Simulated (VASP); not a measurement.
Set up this calculation in VASP 6.6.1, as the native input.

* Task: single point
* Functional: r2SCAN
* Potentials or basis: VASP PAW PBE potentials, release 64 (Sn_d, Te)
* Cutoff: 550 eV
* k mesh: 8 × 8 × 8
* Occupations: fermi-dirac, width 0.02 eV
* Spin: no spin polarisation
* Dipole correction: no
* Further INCAR settings: ALGO = Normal; EDIFF = 1e-06; NBANDS = 17

SnTe:

```
Sn Te
1.0
     0.04690    3.20433    3.20433
     3.20433    0.04690    3.20433
     3.20433    3.20433    0.04690
Sn Te
1 1
Direct
  0.00000 0.00000 0.00000
  0.50000 0.50000 0.50000
```

This cell differs from its parent crystal: epitaxial 111 strain -1.0%.

One way to write it, as run:

POSCAR

```
SnTe
1.0
    0.0468976619      3.2043347039      3.2043347039
    3.2043347039      0.0468976619      3.2043347039
    3.2043347039      3.2043347039      0.0468976619
Sn Te
1 1
Direct
    0.0000000000      0.0000000000      0.0000000000
    0.5000000000      0.5000000000      0.5000000000
```

INCAR.step1

```
ALGO     = Normal         # electronic algorithm
EDIFF    = 1E-5           # SCF threshold, eV
ENCUT    = 550            # plane-wave cutoff, eV
GGA      = PE             # functional
GGA_COMPAT= F            
ISMEAR   = -1             # smearing method
LASPH    = T              # aspherical terms in the spheres
LCHARG   = F              # write CHGCAR
LREAL    = F              # projectors in reciprocal space
LWAVE    = T              # write WAVECAR
NBANDS   = 17             # bands
NELM     = 120            # most SCF steps
PREC     = Accurate       # precision mode
SIGMA    = 0.02           # smearing width, eV
```

INCAR.step2

```
ALGO     = Normal         # electronic algorithm
EDIFF    = 1E-6           # SCF threshold, eV
ENCUT    = 550            # plane-wave cutoff, eV
GGA_COMPAT= F            
ISIF     = 2              # what is computed and relaxed
ISMEAR   = -1             # smearing method
ISTART   = 1            
LASPH    = T              # aspherical terms in the spheres
LCHARG   = F              # write CHGCAR
LMIXTAU  = T            
LREAL    = F              # projectors in reciprocal space
LWAVE    = F              # write WAVECAR
METAGGA  = R2SCAN         # meta-GGA
NBANDS   = 17             # bands
NELM     = 120            # most SCF steps
PREC     = Accurate       # precision mode
SIGMA    = 0.02           # smearing width, eV
```

KPOINTS

```
k-points
0
Gamma
  8 8 8
```

Potentials or basis: VASP PAW PBE potentials, release 64 (Sn_d, Te).

Run with:

```bash
$ cat potpaw_PBE.64/Sn_d/POTCAR potpaw_PBE.64/Te/POTCAR > POTCAR
$ cp INCAR.step1 INCAR
$ mpirun -np 1 vasp_std > vasp.out
$ cp INCAR.step2 INCAR
$ mpirun -np 1 vasp_std > vasp.out
```

It gave:

```yaml
Pressure: 0.2 GPa
Band_gap_on_the_k_mesh: zero (bands 10 and 11 overlap by 0.09 eV)
```

Caveat: the cell differs from its parent crystal (epitaxial 111 strain -1.0%); semilocal functionals underestimate gaps, and a narrow one can read as zero; the PAW data sets were made with another functional, which shifts forces and pressure a little; spin-orbit coupling is left out, which moves the levels of the heavy elements.

Run time: 3.2 min on 1 thread of Intel Xeon 8481C, with other jobs on the host, peak memory 0.26 GiB.
